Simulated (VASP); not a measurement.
# Ti (Cmcm) in VASP: single point with PBE

Aim: the single point of Ti with PBE.

All numbers are computed with VASP 6.6.1; they aren't measurements. Logs are shortened: lines on timing, memory, paths and dates and some standing lists are left out, and cuts for length are marked.

### 1 The cell of the first run

Symmetry: Cmcm, No. 63, orthorhombic system. Conventional cell: a = 2.840 Å, b = 5.293 Å, c = 4.625 Å, α = 90.00°, β = 90.00°, γ = 90.00°. Within 3.7 Å of Ti (site symmetry m2m) lie 12 Ti at 2.84 to 3.00 Å.

### 2 Single point, PBE

Input file INCAR:

```
  ALGO = All
  EDIFF = 1E-6
  ENCUT = 550
  GGA = PE
  GGA_COMPAT = False
  ISEARCH = 1
  ISIF = 2
  ISMEAR = 0
  KPAR = 4
  LASPH = True
  LCHARG = True
  LREAL = False
  LVHAR = True
  LWAVE = False
  NBANDS = 58
  NELM = 300
  PREC = Accurate
  SIGMA = 0.1
```

Input file KPOINTS:

```
k-points
0
Gamma
  7 6 8
```

Input file POSCAR:

```
Ti
1.0
    5.2931304610      0.0000000000      0.0000000000
    0.0000000000      5.6802178820      0.0000000000
    0.0000000000      0.0000000000      4.6249211567
Ti
8
Direct
    0.6550886009      0.5000000000      0.2500000000
    0.1550886009      0.2500000000      0.2500000000
    0.6550886009      0.0000000000      0.2500000000
    0.1550886009      0.7500000000      0.2500000000
    0.3449113991      0.5000000000      0.7500000000
    0.8449113991      0.2500000000      0.7500000000
    0.3449113991      0.0000000000      0.7500000000
    0.8449113991      0.7500000000      0.7500000000
```

Potentials or basis: VASP PAW PBE potentials, release 64 (Ti_sv).

Run with:

```console
cat potpaw_PBE.64/Ti_sv/POTCAR > POTCAR
mpirun -np 4 vasp_std > vasp.out
```

OUTCAR:

```text
EDIFF = 1E-6
   ENCUT = 550
   GGA = PE
   ISIF = 2
   ISMEAR = 0
   LASPH = True
   LREAL = False
   NELM = 300
   PREC = Accurate

 ion  position               nearest neighbor table
   1  0.655  0.500  0.250-   5 2.84   5 2.84   3 2.84   3 2.84   6 2.89   6 2.89   8 2.89   8 2.89

   2  0.155  0.250  0.250-   6 2.84   6 2.84   4 2.84   4 2.84   5 2.89   5 2.89   7 2.89   7 2.89

   3  0.655  0.000  0.250-   7 2.84   7 2.84   1 2.84   1 2.84   6 2.89   6 2.89   8 2.89   8 2.89

   4  0.155  0.750  0.250-   8 2.84   8 2.84   2 2.84   2 2.84   5 2.89   7 2.89   7 2.89   5 2.89

   5  0.345  0.500  0.750-   1 2.84   1 2.84   7 2.84   7 2.84   4 2.89   2 2.89   4 2.89   2 2.89

   6  0.845  0.250  0.750-   2 2.84   2 2.84   8 2.84   8 2.84   1 2.89   3 2.89   3 2.89   1 2.89

   7  0.345  0.000  0.750-   3 2.84   3 2.84   5 2.84   5 2.84   2 2.89   4 2.89   4 2.89   2 2.89

   8  0.845  0.750  0.750-   4 2.84   4 2.84   6 2.84   6 2.84   1 2.89   3 2.89   1 2.89   3 2.89

  LATTYP: Found a simple orthorhombic cell.
 ALAT       =     4.6249211567
 B/A-ratio  =     1.1444801504
 C/A-ratio  =     1.2281761547

  Lattice vectors:

 A1 = (   0.0000000000,   0.0000000000,   4.6249211567)
 A2 = (   5.2931304610,   0.0000000000,   0.0000000000)
 A3 = (   0.0000000000,   5.6802178820,   0.0000000000)

Analysis of symmetry for initial positions (statically):
=====================================================================
 Subroutine PRICEL returns following result:

  LATTYP: Found a base centered orthorhombic cell.
 ALAT       =     2.8401089410
 B/A-ratio  =     1.8637068405
 C/A-ratio  =     1.6284308992

  Lattice vectors:

 A1 = (  -2.6465652305,  -1.4200544705,   0.0000000000)
 A2 = (   2.6465652305,  -1.4200544705,   0.0000000000)
 A3 = (   0.0000000000,   0.0000000000,   4.6249211567)

   4 primitive cells build up your supercell.

 Routine SETGRP: Setting up the symmetry group for a
 simple orthorhombic supercell.

 Subroutine GETGRP returns: Found  8 space group operations
 (whereof  4 operations were pure point group operations)
 out of a pool of  8 trial point group operations.

The static configuration has the point symmetry C_2h.
 The point group associated with its full space group is D_2h.

Analysis of symmetry for dynamics (positions and initial velocities):
=====================================================================
 Subroutine PRICEL returns following result:

  LATTYP: Found a base centered orthorhombic cell.
 ALAT       =     2.8401089410
 B/A-ratio  =     1.8637068405
 C/A-ratio  =     1.6284308992

  Lattice vectors:

 A1 = (  -2.6465652305,  -1.4200544705,   0.0000000000)
 A2 = (   2.6465652305,  -1.4200544705,   0.0000000000)
 A3 = (   0.0000000000,   0.0000000000,   4.6249211567)

   4 primitive cells build up your supercell.

 Routine SETGRP: Setting up the symmetry group for a
 simple orthorhombic supercell.

 Subroutine GETGRP returns: Found  8 space group operations
 (whereof  4 operations were pure point group operations)
 out of a pool of  8 trial point group operations.

The dynamic configuration has the point symmetry C_2h.
 The point group associated with its full space group is D_2h.

 Subroutine INISYM returns: Found  8 space group operations
 (whereof  4 operations are pure point group operations),
 and found     4 'primitive' translations

----------------------------------------------------------------------------------------

                                     Primitive cell

  volume of cell :      34.7634

  direct lattice vectors                    reciprocal lattice vectors
    -2.646565230 -1.420054470  0.000000000    -0.188924117 -0.352099170  0.000000000
     2.646565230 -1.420054470  0.000000000     0.188924117 -0.352099170  0.000000000
     0.000000000  0.000000000  4.624921157     0.000000000  0.000000000  0.216219902

  length of vectors
     3.003475024  3.003475024  4.624921157     0.399582466  0.399582466  0.216219902

  position of ions in fractional coordinates (direct lattice)
     0.344911399  0.655088601  0.250000000
     0.655088601  0.344911399  0.750000000

  ion indices of the primitive-cell ions
   primitive index   ion index
                 1           1
                 2           5

----------------------------------------------------------------------------------------

 KPOINTS: k-points

Automatic generation of k-mesh.
 Grid dimensions read from file:
 generate k-points for:    7    6    8

 Generating k-lattice:

  Cartesian coordinates                     Fractional coordinates (reciprocal lattice)
     0.026989160  0.000000000  0.000000000     0.142857143  0.000000000  0.000000000
     0.000000000  0.029341597  0.000000000     0.000000000  0.166666667  0.000000000
     0.000000000  0.000000000  0.027027488     0.000000000  0.000000000  0.125000000

  Length of vectors
     0.026989160  0.029341597  0.027027488

  Shift w.r.t. Gamma in fractional coordinates (k-lattice)
     0.000000000  0.000000000  0.000000000

 Subroutine IBZKPT returns following result:
 ===========================================

 Found     80 irreducible k-points:

 Following reciprocal coordinates:
            Coordinates               Weight
  0.000000  0.000000  0.000000      1.000000
  0.142857  0.000000  0.000000      2.000000
  0.285714  0.000000  0.000000      2.000000
  0.428571  0.000000  0.000000      2.000000
  0.000000  0.166667  0.000000      2.000000
  0.142857  0.166667  0.000000      4.000000
[... 16 lines left out ...]
  0.285714  0.166667  0.125000      8.000000
  0.428571  0.166667  0.125000      8.000000
 [... further k-points ...]
   k-points           NKPTS =     80   k-points in BZ     NKDIM =     80   number of bands    NBANDS=     58
   number of dos      NEDOS =    301   number of ions     NIONS =      8
   total plane-waves  NPLWV =  69120
   dimension x,y,z NGX =    40 NGY =   48 NGZ =   36
   dimension x,y,z NGXF=    80 NGYF=   96 NGZF=   72
   ions per type =               8
   NGX,Y,Z   is equivalent  to a cutoff of  12.56, 14.05, 12.94 a.u.
   NGXF,Y,Z  is equivalent  to a cutoff of  25.13, 28.10, 25.88 a.u.
 SYSTEM =  unknown system
   PREC   = accura    normal or accurate (medium, high low for compatibility)
   ISTART =      0    job   : 0-new  1-cont  2-samecut
   ICHARG =      2    charge: 1-file 2-atom 10-const
   ISPIN  =      1    spin polarized calculation?
   LNONCOLLINEAR =      F non collinear calculations
   LSORBIT =      F    spin-orbit coupling
   LASPH  =      T    aspherical Exc in radial PAW
   ENCUT  =  550.0 eV  40.42 Ry    6.36 a.u.  10.12 10.86  8.84*2*pi/ulx,y,z
   NELM   =    300;   NELMIN=  2; NELMDL= -5     # of ELM steps
   EDIFF  = 0.1E-05   stopping-criterion for ELM
   LREAL  =      F    real-space projection
   EDIFFG = 0.1E-04   stopping-criterion for IOM
   NSW    =      0    number of steps for IOM
   IBRION =     -1    ionic relax: 0-MD 1-quasi-New 2-CG
   NFREE  =      0    steps in history (QN), initial steepest desc. (CG)
   ISIF   =      2    stress and relaxation
   ISYM   =      2    0-nonsym 1-usesym 2-fastsym
   POTIM  = 0.5000    time-step for ionic-motion
   TEBEG  =    0.0;   TEEND  =   0.0 temperature during run
   PSTRESS=    0.0 pullay stress
   NELECT =      96.0000    total number of electrons
   NUPDOWN=      -1.0000    fix difference up-down
   EMIN   =  10.00;   EMAX   =-10.00  energy-range for DOS
   EFERMI =   0.00;   METHOD = LEGACY
   ISMEAR =     0;   SIGMA  =   0.10  broadening in eV -4-tet -1-fermi 0-gaus
   EFERMI_NEDOS =   21; number of points for ismear=-14 and -15
   IALGO  =     58    algorithm
   IMIX   =      4    mixing-type and parameters
     AMIX     =   0.40;   BMIX     =  1.00
     AMIX_MAG =   1.60;   BMIX_MAG =  1.00
  volume/ion in A,a.u.               =      17.38       117.30
  Fermi-wavevector in a.u.,A,eV,Ry     =   1.446898  2.734241 28.483987  2.093514
  Thomas-Fermi vector in A             =   2.564914
   LORBIT       =      0    0 simple, 1 ext, 2 COOP (PROOUT), +10 PAW based schemes
   GGA     = PE    functional components
   LHFCALC =     F    Hartree Fock is set to
   AEXX    =    0.0000 exact exchange contribution
   IVDW    =     0    specifies the selected vdW correction
   LEPSILON=     F    determine dielectric tensor
   LRPA    =     F    only Hartree local field effects (RPA)
 non-spin polarized calculation
 Gauss-broadening in eV      SIGMA  =   0.10
  energy-cutoff  :      550.00
  volume of cell :      139.05
 maximum number of plane-waves:      4106
   NGX = 21   NGY = 21   NGZ = 17

 number of electron      96.0000039 magnetization

 Free energy of the ion-electron system (eV)
  ---------------------------------------------------
  ext. energy  EPLUGINS =         0.00000000
  ---------------------------------------------------
  free energy    TOTEN  =       -62.60030201 eV

  energy without entropy =      -62.55134770  energy(sigma->0) =      -62.57582485

 E-fermi :   8.2754     XC(G=0): -11.4931

 val. band max:        8.2746662093   @ k =   0.1429   0.0000   0.2500
 cond. band min:       8.2762786252   @ k =   0.1429   0.0000   0.5000
 fundamental gap:      0.0016124160
 Fermi energy:         8.2754033146

 k-point     1 :       0.0000    0.0000    0.0000
  band No.  band energies     occupation
      1     -48.5371      2.00000
      2     -48.4281      2.00000
      3     -48.4142      2.00000
      4     -48.4142      2.00000
      5     -48.3976      2.00000
      6     -48.3975      2.00000
[... 50 lines left out ...]
     57       9.4266      0.00000
     58       9.5163      0.00000

 k-point     2 :       0.1429    0.0000    0.0000
  band No.  band energies     occupation
      1     -48.5328      2.00000
      2     -48.4371      2.00000
      3     -48.4142      2.00000
      4     -48.4142      2.00000
      5     -48.3965      2.00000
      6     -48.3940      2.00000
[... 50 lines left out ...]
     57       9.4998      0.00000
     58       9.5372      0.00000
[... 1279 lines left out ...]
     57       9.4030      0.00000
     58       9.5793      0.00000

 k-point    24 :       0.4286    0.1667    0.1250
  band No.  band energies     occupation
      1     -48.4926      2.00000
      2     -48.4716      2.00000
      3     -48.4213      2.00000
      4     -48.4139      2.00000
      5     -48.3925      2.00000
      6     -48.3901      2.00000
[... 50 lines left out ...]
     57       9.5867      0.00000
     58       9.6429      0.00000

 [... further k-points ...]

------------------------ aborting loop because EDIFF is reached ----------------------------------------

  FORCE on cell =-STRESS in cart. coord.  units (eV):
  Direction    XX          YY          ZZ          XY          YZ          ZX
  --------------------------------------------------------------------------------------
  -------------------------------------------------------------------------------------
  Total       -3.1821353      2.8626266     -0.1998634      0.0000000      0.0000000      0.0000000
  in kB      -36.6646291     32.9832436     -2.3028304      0.0000000      0.0000000      0.0000000
  external PRESSURE =      -1.9947386 kB  Pullay stress =       0.0000000 kB

 VOLUME and BASIS-vectors are now :
 -----------------------------------------------------------------------------
  energy-cutoff  :      550.00
  volume of cell :      139.05
      direct lattice vectors                 reciprocal lattice vectors
     5.293130461  0.000000000  0.000000000     0.188924117  0.000000000  0.000000000
     0.000000000  5.680217882  0.000000000     0.000000000  0.176049585  0.000000000
     0.000000000  0.000000000  4.624921157     0.000000000  0.000000000  0.216219902

 POSITION                                       TOTAL-FORCE (eV/Angst)
 -----------------------------------------------------------------------------------
      3.46747      2.84011      1.15623         0.002362      0.000000      0.000000
      0.82090      1.42005      1.15623         0.002362     -0.000000     -0.000000
      3.46747      0.00000      1.15623         0.002362     -0.000000     -0.000000
      0.82090      4.26016      1.15623         0.002362      0.000000      0.000000
      1.82566      2.84011      3.46869        -0.002362      0.000000      0.000000
      4.47223      1.42005      3.46869        -0.002362     -0.000000      0.000000
      1.82566      0.00000      3.46869        -0.002362      0.000000     -0.000000
      4.47223      4.26016      3.46869        -0.002362     -0.000000      0.000000
 -----------------------------------------------------------------------------------
    total drift:                                0.000000      0.000000     -0.000000

  FREE ENERGIE OF THE ION-ELECTRON SYSTEM (eV)
  ---------------------------------------------------
  free  energy   TOTEN  =       -62.6003020095 eV

  energy  without entropy=      -62.5513463408  energy(sigma->0) =      -62.57582418
```

Run time: 4.2 min. Hardware: 4 MPI ranks of Intel Xeon Platinum 8375C at 2.90GHz (Ice Lake), shared host; peak memory 1.2 GiB.

What came out:

- Free energy: -62.6003 eV
- Pressure: -0.2 GPa
- Band gap on the k mesh: zero (bands 48 and 49 overlap by 0.50 eV)

Forces on the atoms (eV/Å):
```
Ti   0.002  0.000  0.000
Ti   0.002  0.000  0.000
Ti   0.002  0.000  0.000
Ti   0.002  0.000  0.000
Ti  -0.002  0.000  0.000
Ti  -0.002  0.000  0.000
Ti  -0.002  0.000  0.000
Ti  -0.002  0.000  0.000
```

Caveat: the stress differs along the axes, from -4 to 3 GPa.
